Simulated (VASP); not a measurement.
Ga3As3CO, 8 atoms in the cell. The cell holds a slab with vacuum, 8 atoms: a = 4.014 Å, b = 5.676 Å, c = 23.335 Å, α = 90.00°, β = 90.00°, γ = 90.00°. 

* Program: VASP 6.6.1
* Task: single point
* Functional: PBE
* Dispersion: D3(BJ)
* Potentials or basis: VASP PAW PBE potentials, release 64 (Ga_d, As, O, C)
* Cutoff: 520 eV
* k mesh: 7 × 5 × 1
* Occupations: gaussian, width 0.05 eV
* Spin: no spin polarisation
* Dipole correction: yes
* Further INCAR settings: ALGO = Normal; EDIFF = 1e-06; NBANDS = 42

Potentials or basis: VASP PAW PBE potentials, release 64 (Ga_d, As, O, C).

Run with:

```console
$ cat potpaw_PBE.64/Ga_d/POTCAR potpaw_PBE.64/As/POTCAR potpaw_PBE.64/O/POTCAR potpaw_PBE.64/C/POTCAR > POTCAR
$ mpirun -np 1 vasp_std > vasp.out
```

Hardware: 1 thread of Intel(R) Xeon(R) Platinum 8259CL CPU @ 2.50GHz (Skylake/Cascade Lake), with other jobs on the host.

Q: Estimate the wall time of this run.

A: It took 14 min on 1 thread of Intel(R) Xeon(R) Platinum 8259CL CPU @ 2.50GHz (Skylake/Cascade Lake), on a shared host, peak memory 0.75 GiB. Counts: scf iterations 23, k points 18.
